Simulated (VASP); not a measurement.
# LiLu12 (a cell with a defect): single point with PBE

The system is LiLu12 (a cell with a defect).

```
Lu Li
1.0
     7.02000    0.00000    0.00000
    -5.26500    9.11925    0.00000
     0.00000    0.00000    5.56335
Lu Li
12 1
Direct
  0.97440 0.95996 0.01429
  0.16299 0.24670 0.51205
  0.98668 0.36537 0.04682
  0.14735 0.56166 0.52512
  0.99451 0.64237 0.96743
  0.12334 0.85173 0.48686
  0.43102 0.95536 0.91111
  0.63436 0.22817 0.52898
  0.52305 0.34151 0.98904
  0.63241 0.54997 0.47899
  0.52698 0.65217 0.97701
  0.62627 0.83620 0.44635
  0.78054 0.11152 0.15981
```

| Item | Value |
| --- | --- |
| Program | VASP 6.6.1 |
| Task | single point |
| Functional | PBE |
| Potentials or basis | VASP PAW PBE potentials, release 64 (Lu, Li_sv) |
| Cutoff | 650 eV |
| k mesh | 3 × 2 × 3 |
| Occupations | fermi-dirac, width 0.05 eV |
| Spin | no spin polarisation |
| Dipole correction | no |
| Further INCAR settings | ALGO = Normal; EDIFF = 1e-06; NBANDS = 164 |

The pressure is 3.3 GPa and the largest force is 1.807 eV/Å. The band gap on the k mesh is zero (an odd number of electrons rules out a gap without spin polarisation).

Forces in eV/Å, atoms in the order of the input:
```
Lu   0.596  0.509 -1.089
Lu  -0.032 -0.838  0.388
Lu   1.495  0.435 -0.758
Lu   0.518 -0.882 -0.470
Lu  -0.937  1.284  0.860
Lu  -0.261  0.785 -0.658
Lu   0.417 -0.210  0.837
Lu   0.313  0.061 -0.354
Lu  -1.143 -0.976  0.630
Lu   1.120 -0.744 -0.088
Lu  -1.386 -0.142 -0.348
Lu  -0.683  1.429  0.852
Li  -0.016 -0.710  0.199
```

Stress tensor (GPa, compression positive):
```
 2.78 -0.66 -0.06
-0.66  5.66  0.63
-0.06  0.63  1.56
```

Levels at points of the mesh, in eV from the Fermi level:
```csv
k point,band 147,band 148,band 149,band 150,band 151,band 152,band 153,band 154,band 155,band 156
"(0.00, 0.00, 0.00)",-0.62,-0.59,-0.38,-0.34,-0.29,-0.17,-0.11,-0.02,0.45,0.45
"(0.00, 0.50, 0.00)",-0.71,-0.61,-0.43,-0.35,-0.25,-0.20,0.01,0.17,0.20,0.37
```

It took 12 min on 4 MPI ranks on AMD EPYC 7R32 (Zen 2) (shared host), peak memory 0.89 GiB a rank.

Caveat: the k points lie up to 0.38 Å⁻¹ apart, too coarse for converged energies and pressures of a metal; the atoms stand as in a frame of molecular dynamics; spin-orbit coupling is left out, which moves the levels of the heavy elements.
